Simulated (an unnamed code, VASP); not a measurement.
One calculation of Ru, two programs

```xyz
2
Lattice="2.5929 0.0000 0.0000 -1.2965 2.2455 0.0000 0.0000 0.0000 4.8123" Properties=species:S:1:pos:R:3 pbc="T T T"
Ru    0.0000    1.4970    1.2031
Ru    1.2965    0.7485    3.6092
```

Alike in both runs: task single point; functional PBE; k mesh 18 × 18 × 10; occupations gaussian, width 0.15 eV; no spin polarisation.

```csv
,VASP,unnamed code
version,VASP 6.6.1,unnamed code
potentials or method,"VASP PAW PBE potentials, release 64 (Ru_pv)","scalar-relativistic, plane waves, PAW"
plane-wave cutoff (eV),520,420
valence electrons in the cell,28,32
```

|  | VASP | unnamed code | unnamed code less VASP |
| --- | --- | --- | --- |
| gap on the k mesh at the Fermi level (eV) | none | none | - |
| pressure (GPa) | 2.8 | 2.8 | +0.04 |
| traceless stress, the component that is largest in VASP (GPa) | -42.89 | -42.95 | -0.054 |

A gap of «none» marks a metal or a gap that the smearing closes. VASP's potentials hold 28 valence electrons a cell and the unnamed code's 32, so a difference there can come from the potentials and not from the codes.

Run times:

|  | VASP | unnamed code |
| --- | --- | --- |
| wall time | not given | 10 s |
| run on | 1 core | 1 thread |
| processor | Intel Xeon Platinum 8488C (Sapphire Rapids) | Arm Neoverse N1 |
| launch command | `mpirun -np 1 vasp_std > vasp.out` | `dft run input.yaml --threads 1 --pin off --max-ram 2048MiB --backend cpu --events-out ev --progress --plain --runs-dir out` |

Each time is that of a single run on a shared host, so it is rough. A run may also have computed things that aren't shown. The unnamed code was a development build.
